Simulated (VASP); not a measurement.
# Zn (P6_3/mmc) in VASP: a series of runs, part 2 of 2

VASP 6.6.1. Earlier steps stand in the parts before.

## Step 3: Single point, PBE

This run uses another cell than the first one, of 15.29 Å³/atom.

Contents of INCAR:

```
SYSTEM = Zn
  PREC = Accurate
  ENCUT = 520
  EDIFF = 1E-6
  ISMEAR = -1
  SIGMA = 0.15
  LREAL = .FALSE.
  LASPH = .TRUE.
  NELM = 60
  ALGO = Normal
  ISIF = 2
  LWAVE = .FALSE.
  LCHARG = .FALSE.
  GGA = PE
  NBANDS = 19
```

Contents of KPOINTS:

```
Automatic mesh
0
G
  18 18 8
  0 0 0
```

Contents of POSCAR:

```
Zn
1.0
    2.6409132399      0.0000000000      0.0000000000
   -1.3204566200      2.2870979549      0.0000000000
    0.0000000000      0.0000000000      5.0619260927
Zn
2
Direct
    0.3333333333      0.6666666667      0.2500000000
    0.6666666667      0.3333333333      0.7500000000
```

Potentials or basis: VASP PAW PBE potentials, release 64 (Zn).

Launch:

```bash
> cat potpaw_PBE.64/Zn/POTCAR > POTCAR
> mpirun -np 1 vasp_std > vasp.out
```

OUTCAR:

```text
SYSTEM = Zn
   PREC = Accurate
   ENCUT = 520
   EDIFF = 1E-6
   ISMEAR = -1
   LREAL = .FALSE.
   LASPH = .TRUE.
   NELM = 60
   ISIF = 2
   GGA = PE

 ion  position               nearest neighbor table
   1  0.333  0.667  0.250-   2 2.95   2 2.95   2 2.95   2 2.95   2 2.95   2 2.95
   2  0.667  0.333  0.750-   1 2.95   1 2.95   1 2.95   1 2.95   1 2.95   1 2.95

  LATTYP: Found a hexagonal cell.
 ALAT       =     2.6409132399
 C/A-ratio  =     1.9167332028

  Lattice vectors:

 A1 = (   2.6409132399,   0.0000000000,   0.0000000000)
 A2 = (  -1.3204566200,   2.2870979549,   0.0000000000)
 A3 = (   0.0000000000,   0.0000000000,   5.0619260927)

Analysis of symmetry for initial positions (statically):
=====================================================================
 Subroutine PRICEL returns:
 Original cell was already a primitive cell.

 Routine SETGRP: Setting up the symmetry group for a
 hexagonal supercell.

 Subroutine GETGRP returns: Found 24 space group operations
 (whereof 12 operations were pure point group operations)
 out of a pool of 24 trial point group operations.

The static configuration has the point symmetry D_3d.
 The point group associated with its full space group is D_6h.

Analysis of symmetry for dynamics (positions and initial velocities):
=====================================================================
 Subroutine PRICEL returns:
 Original cell was already a primitive cell.

 Routine SETGRP: Setting up the symmetry group for a
 hexagonal supercell.

 Subroutine GETGRP returns: Found 24 space group operations
 (whereof 12 operations were pure point group operations)
 out of a pool of 24 trial point group operations.

The dynamic configuration has the point symmetry D_3d.
 The point group associated with its full space group is D_6h.

 Subroutine INISYM returns: Found 24 space group operations
 (whereof 12 operations are pure point group operations),
 and found     1 'primitive' translations

----------------------------------------------------------------------------------------

                                     Primitive cell

  volume of cell :      30.5742

  direct lattice vectors                    reciprocal lattice vectors
     2.640913240  0.000000000  0.000000000     0.378656892  0.218617659  0.000000000
    -1.320456620  2.287097955  0.000000000     0.000000000  0.437235317  0.000000000
     0.000000000  0.000000000  5.061926093     0.000000000  0.000000000  0.197553260

  length of vectors
     2.640913240  2.640913240  5.061926093     0.437235317  0.437235317  0.197553260

  position of ions in fractional coordinates (direct lattice)
     0.333333333  0.666666667  0.250000000
     0.666666667  0.333333333  0.750000000

  ion indices of the primitive-cell ions
   primitive index   ion index
                 1           1
                 2           2

----------------------------------------------------------------------------------------

 KPOINTS: Automatic mesh

Automatic generation of k-mesh.
 Grid dimensions read from file:
 generate k-points for:   18   18    8

 Generating k-lattice:

  Cartesian coordinates                     Fractional coordinates (reciprocal lattice)
     0.021036494  0.012145425  0.000000000     0.055555556  0.000000000  0.000000000
     0.000000000  0.024290851  0.000000000     0.000000000  0.055555556  0.000000000
     0.000000000  0.000000000  0.024694157     0.000000000  0.000000000  0.125000000

  Length of vectors
     0.024290851  0.024290851  0.024694157

  Shift w.r.t. Gamma in fractional coordinates (k-lattice)
     0.000000000  0.000000000  0.000000000

 Subroutine IBZKPT returns following result:
 ===========================================

 Found    185 irreducible k-points:

 Following reciprocal coordinates:
            Coordinates               Weight
  0.000000  0.000000  0.000000      1.000000
  0.055556 -0.000000  0.000000      6.000000
  0.111111 -0.000000  0.000000      6.000000
  0.166667 -0.000000  0.000000      6.000000
  0.222222  0.000000  0.000000      6.000000
  0.277778  0.000000  0.000000      6.000000
[... 16 lines left out ...]
  0.333333  0.111111  0.000000     12.000000
  0.388889  0.111111  0.000000     12.000000
 [... further k-points ...]
   k-points           NKPTS =    185   k-points in BZ     NKDIM =    185   number of bands    NBANDS=     19
   number of dos      NEDOS =    301   number of ions     NIONS =      2
   total plane-waves  NPLWV =  16000
   dimension x,y,z NGX =    20 NGY =   20 NGZ =   40
   dimension x,y,z NGXF=    40 NGYF=   40 NGZF=   80
   ions per type =               2
   NGX,Y,Z   is equivalent  to a cutoff of  12.59, 12.59, 13.14 a.u.
   NGXF,Y,Z  is equivalent  to a cutoff of  25.18, 25.18, 26.27 a.u.
 SYSTEM =  Zn
   PREC   = accura    normal or accurate (medium, high low for compatibility)
   ISTART =      0    job   : 0-new  1-cont  2-samecut
   ICHARG =      2    charge: 1-file 2-atom 10-const
   ISPIN  =      1    spin polarized calculation?
   LNONCOLLINEAR =      F non collinear calculations
   LSORBIT =      F    spin-orbit coupling
   LASPH  =      T    aspherical Exc in radial PAW
   ENCUT  =  520.0 eV  38.22 Ry    6.18 a.u.   4.91  4.91  9.41*2*pi/ulx,y,z
   NELM   =     60;   NELMIN=  2; NELMDL= -5     # of ELM steps
   EDIFF  = 0.1E-05   stopping-criterion for ELM
   LREAL  =      F    real-space projection
[... 7 lines left out ...]
   TEBEG  =    0.0;   TEEND  =   0.0 temperature during run
   PSTRESS=    0.0 pullay stress
   NELECT =      24.0000    total number of electrons
   NUPDOWN=      -1.0000    fix difference up-down
   EMIN   =  10.00;   EMAX   =-10.00  energy-range for DOS
   EFERMI =   0.00;   METHOD = LEGACY
   ISMEAR =    -1;   SIGMA  =   0.15  broadening in eV -4-tet -1-fermi 0-gaus
   EFERMI_NEDOS =   21; number of points for ismear=-14 and -15
   IALGO  =     38    algorithm
   IMIX   =      4    mixing-type and parameters
     AMIX     =   0.40;   BMIX     =  1.00
     AMIX_MAG =   1.60;   BMIX_MAG =  1.00
  volume/ion in A,a.u.               =      15.29       103.16
  Fermi-wavevector in a.u.,A,eV,Ry     =   1.510174  2.853815 31.029797  2.280626
  Thomas-Fermi vector in A             =   2.620399
   LORBIT       =      0    0 simple, 1 ext, 2 COOP (PROOUT), +10 PAW based schemes
   GGA     = PE    functional components
   LHFCALC =     F    Hartree Fock is set to
   AEXX    =    0.0000 exact exchange contribution
   IVDW    =     0    specifies the selected vdW correction
   LEPSILON=     F    determine dielectric tensor
   LRPA    =     F    only Hartree local field effects (RPA)
 non-spin polarized calculation
  energy-cutoff  :      520.00
  volume of cell :       30.57
 maximum number of plane-waves:       849
 NGX is ok and might be reduce to    20

 number of electron      24.0000012 magnetization

 Free energy of the ion-electron system (eV)
  ---------------------------------------------------
  ext. energy  EPLUGINS =         0.00000000
  ---------------------------------------------------
  free energy    TOTEN  =        -2.23348125 eV

  energy without entropy =       -2.20323066  energy(sigma->0) =       -2.21835596

 E-fermi :   3.0917     XC(G=0): -11.5170

 val. band max:        3.0788671097   @ k =   0.2778   0.1667   0.0000
 cond. band min:       3.1095126291   @ k =   0.3333   0.2778   0.5000
 fundamental gap:      0.0306455195
 Fermi energy:         3.0916611825

 k-point     1 :       0.0000    0.0000    0.0000
  band No.  band energies     occupation
      1      -7.2985      2.00000
      2      -5.5884      2.00000
      3      -4.8813      2.00000
      4      -4.6181      2.00000
      5      -4.6181      2.00000
      6      -4.5760      2.00000
[... 11 lines left out ...]
     18      22.6721      0.00000
     19      22.6721      0.00000

 k-point     2 :       0.0556   -0.0000    0.0000
  band No.  band energies     occupation
      1      -7.2048      2.00000
      2      -5.5450      2.00000
      3      -4.8701      2.00000
      4      -4.6289      2.00000
      5      -4.5957      2.00000
      6      -4.5869      2.00000
[... 476 lines left out ...]
 k-point    24 :       0.3889    0.1111    0.0000
  band No.  band energies     occupation
      1      -5.2550      2.00000
      2      -5.1627      2.00000
      3      -5.0494      2.00000
      4      -4.6334      2.00000
      5      -4.4637      2.00000
      6      -4.4603      2.00000
[... 11 lines left out ...]
     18      16.0409      0.00000
     19      17.5543      0.00000

 [... further k-points ...]

------------------------ aborting loop because EDIFF is reached ----------------------------------------

  FORCE on cell =-STRESS in cart. coord.  units (eV):
  Direction    XX          YY          ZZ          XY          YZ          ZX
  --------------------------------------------------------------------------------------
  -------------------------------------------------------------------------------------
  Total        0.0893873      0.0893873      0.0414479     -0.0000000      0.0000000      0.0000000
  in kB        4.6841605      4.6841605      2.1719908     -0.0000000      0.0000000      0.0000000
  external PRESSURE =       3.8467706 kB  Pullay stress =       0.0000000 kB

 VOLUME and BASIS-vectors are now :
 -----------------------------------------------------------------------------
  energy-cutoff  :      520.00
  volume of cell :       30.57
      direct lattice vectors                 reciprocal lattice vectors
     2.640913240  0.000000000  0.000000000     0.378656892  0.218617659  0.000000000
    -1.320456620  2.287097955  0.000000000     0.000000000  0.437235317  0.000000000
     0.000000000  0.000000000  5.061926093     0.000000000  0.000000000  0.197553260

 POSITION                                       TOTAL-FORCE (eV/Angst)
 -----------------------------------------------------------------------------------
     -0.00000      1.52473      1.26548         0.000000      0.000000      0.000000
      1.32046      0.76237      3.79644        -0.000000     -0.000000      0.000000
 -----------------------------------------------------------------------------------
    total drift:                               -0.000000      0.000000      0.000000

  FREE ENERGIE OF THE ION-ELECTRON SYSTEM (eV)
  ---------------------------------------------------
  free  energy   TOTEN  =        -2.2334812475 eV

  energy  without entropy=       -2.2032306632  energy(sigma->0) =       -2.21835596
```

OSZICAR:

```text
N       E                     dE             d eps       ncg     rms          rms(c)
DAV:   1     0.113338000237E+03    0.11334E+03   -0.12388E+04  7206   0.199E+03
DAV:   2     0.278870175849E+01   -0.11055E+03   -0.10711E+03  7062   0.296E+02
DAV:   3    -0.241198948604E+01   -0.52007E+01   -0.51806E+01  7903   0.705E+01
DAV:   4    -0.244294629919E+01   -0.30957E-01   -0.30949E-01  7643   0.561E+00
DAV:   5    -0.244298695364E+01   -0.40654E-04   -0.40654E-04  7707   0.184E-01    0.397E+00
DAV:   6    -0.224675098989E+01    0.19624E+00   -0.77525E-01  7812   0.185E+01    0.297E+00
DAV:   7    -0.223783743472E+01    0.89136E-02   -0.26440E-02  8847   0.272E+00    0.154E+00
DAV:   8    -0.223346406778E+01    0.43734E-02   -0.18866E-03  9469   0.655E-01    0.482E-02
DAV:   9    -0.223347783780E+01   -0.13770E-04   -0.24670E-04  9278   0.198E-01    0.349E-02
DAV:  10    -0.223348139769E+01   -0.35599E-05   -0.22342E-05  7419   0.552E-02    0.280E-03
DAV:  11    -0.223348124751E+01    0.15019E-06   -0.92583E-08  4485   0.344E-03
   1 F= -.22334812E+01 E0= -.22183560E+01  d E =-.302506E-01
```

stdout:

```text
POSCAR found type information on POSCAR Zn
 POSCAR found :  1 types and       2 ions
 scaLAPACK will be used
 LDA part: xc-table for (Slater+PW92), standard interpolation
 POSCAR, INCAR and KPOINTS ok, starting setup
 FFT: planning ... GRIDC
 FFT: planning ... GRID_SOFT
 FFT: planning ... GRID
 WAVECAR not read
 entering main loop
```

Wall time 30 s (1 thread of Intel Xeon 6975P-C (Granite Rapids), shared host); peak memory 0.2 GiB.

What came out:

```yaml
Free_energy: -2.2335 eV
Pressure: 0.4 GPa
Band_gap_on_the_k_mesh: zero (bands 12 and 13 overlap by 5.14 eV)
```

## Step 4: Relaxation of cell and atoms, PBE

Contents of INCAR:

```
SYSTEM = Zn
PREC     = Accurate       ! precision mode
ENCUT    = 600            ! plane-wave cutoff, eV
EDIFF    = 1E-6           ! SCF threshold, eV
ISMEAR   = -1             ! smearing method
SIGMA    = 0.15           ! smearing width, eV
LREAL    = .False.        ! projectors in reciprocal space
LASPH    = .True.         ! aspherical terms in the spheres
NELM     = 60             ! most SCF steps
ALGO     = Fast           ! electronic algorithm
ISIF     = 3              ! what is computed and relaxed
LWAVE    = .False.        ! write WAVECAR
LCHARG   = .False.        ! write CHGCAR
GGA      = PE             ! functional
IBRION   = 2              ! ionic algorithm
NSW      = 80             ! ionic steps
EDIFFG   = -0.001         ! ionic threshold
```

Contents of KPOINTS:

```
regular mesh
0
Gamma
  18 18 8
  0 0 0
```

Contents of POSCAR:

```
Zn
1.0
    2.6326919652      0.0000000000      0.0000000000
   -1.3163459826      2.2799781222      0.0000000000
    0.0000000000      0.0000000000      5.1071948915
Zn
2
Direct
    0.3333333333      0.6666666667      0.2500000000
    0.6666666667      0.3333333333      0.7500000000
```

Launch:

```bash
> cat potpaw_PBE.64/Zn/POTCAR > POTCAR
> mpirun -np 1 vasp_std > vasp.out
```

It took 8.9 min on 1 thread of Intel Xeon 6975P-C (Granite Rapids), shared host; peak memory 0.25 GiB.

It converged, with:

- Free energy: -2.2331 eV
- Relaxed volume: 15.35 Å³/atom
- Relaxed cell: a = 2.646 Å, b = 2.646 Å, c = 5.062 Å, α = 90.00°, β = 90.00°, γ = 120.00°
- Space group after relaxing (to 0.1 Å): P6_3/mmc (No. 194)
- Energy gained by relaxing: 0.4 meV/atom
- Ionic steps: 60
- Pressure after relaxing: 0.0 GPa
- Band gap on the k mesh: zero (bands 12 and 13 overlap by 5.12 eV)

Step by step:
| step | energy change (eV) | largest force (eV/Å) | pressure (GPa) | volume (Å³) |
| --- | --- | --- | --- | --- |
| 1 | 0.0000 | 0.0000 | 0.44 | 30.66 |
| 3 | -0.0003 | 0.0000 | -0.38 | 30.95 |
| 5 | -0.0004 | 0.0000 | -0.33 | 30.87 |
| 7 | -0.0004 | 0.0000 | -0.04 | 30.85 |
| 9 | -0.0007 | 0.0000 | -0.06 | 30.75 |
| 11 | -0.0007 | 0.0000 | 0.06 | 30.64 |
| 13 | -0.0007 | 0.0000 | 0.06 | 30.69 |
| 15 | -0.0007 | 0.0000 | -0.15 | 30.75 |
| 17 | -0.0007 | 0.0000 | 0.07 | 30.70 |
| 19 | -0.0007 | 0.0000 | 0.02 | 30.70 |
| 21 | -0.0007 | 0.0000 | -0.01 | 30.70 |
| 23 | -0.0007 | 0.0000 | -0.02 | 30.70 |
| 25 | -0.0007 | 0.0000 | 0.04 | 30.70 |
| 27 | -0.0007 | 0.0000 | -0.01 | 30.70 |
| 29 | -0.0007 | 0.0000 | -0.01 | 30.70 |
| 31 | -0.0007 | 0.0000 | 0.02 | 30.70 |
| 33 | -0.0007 | 0.0000 | -0.03 | 30.70 |
| 35 | -0.0007 | 0.0000 | -0.01 | 30.70 |
| 37 | -0.0007 | 0.0000 | 0.00 | 30.70 |
| 39 | -0.0007 | 0.0000 | 0.01 | 30.70 |
| 41 | -0.0007 | 0.0000 | -0.03 | 30.70 |
| 43 | -0.0007 | 0.0000 | -0.02 | 30.70 |
| 45 | -0.0007 | 0.0000 | 0.01 | 30.70 |
| 47 | -0.0007 | 0.0000 | 0.06 | 30.70 |
| 49 | -0.0007 | 0.0000 | 0.05 | 30.69 |
| 51 | -0.0007 | 0.0000 | 0.03 | 30.69 |
| 53 | -0.0007 | 0.0000 | -0.05 | 30.69 |
| 55 | -0.0007 | 0.0000 | -0.05 | 30.69 |
| 57 | -0.0007 | 0.0000 | 0.05 | 30.69 |
| 59 | -0.0007 | 0.0000 | 0.02 | 30.69 |
| 60 | -0.0007 | 0.0000 | 0.00 | 30.69 |

Final structure:
```yaml
crystal:
  lattice:
    - [2.64599, 0.00000, 0.00000]
    - [-1.32299, 2.29149, 0.00000]
    - [0.00000, 0.00000, 5.06203]
  atoms:
    - { symbol: Zn, position: [0.33333, 0.66667, 0.25000] }
    - { symbol: Zn, position: [0.66667, 0.33333, 0.75000] }
```

Levels at points of the mesh, in eV from the Fermi level:
| k point | band 10 | band 11 | band 12 | band 13 | band 14 | band 15 |
| --- | --- | --- | --- | --- | --- | --- |
| (0.00, 0.00, 0.00) | -7.12 | -7.12 | -3.74 | -3.41 | 12.53 | 16.31 |
| (0.50, 0.00, 0.00) | -6.90 | -2.74 | -2.04 | 2.39 | 3.53 | 3.86 |
| (0.00, 0.00, 0.50) | -7.20 | -7.20 | -7.20 | 3.98 | 3.98 | 19.12 |
| (0.50, 0.00, 0.50) | -6.91 | -1.82 | -1.82 | 0.19 | 0.19 | 9.68 |

## Step 5: The runs side by side

```csv
task,cell,cutoff (eV),smearing,gap on the mesh (eV),pressure (GPa)
single point,"a = 2.633, b = 2.633, c = 5.107 Å, angles 90.0, 90.0, 120.0°, 2 atoms",520,gaussian 0.1 eV,none,0.4
single point,"a = 2.641, b = 2.641, c = 5.062 Å, angles 90.0, 90.0, 120.0°, 2 atoms",520,fermi-dirac 0.15 eV,none,0.4
relaxation of cell and atoms,"relaxed from a = 2.633, b = 2.633, c = 5.107 Å, angles 90.0, 90.0, 120.0°, 2 atoms",600,fermi-dirac 0.15 eV,none,0.0
```

Alike in all rows: level PBE; potentials or basis VASP PAW PBE potentials, release 64 (Zn); no spin polarisation; k mesh 18 × 18 × 8.

Total energies depend on the potentials used, so only differences within one code and one set of settings carry meaning.

The gap in the log of VASP goes by the Fermi energy; the results here count the filled bands.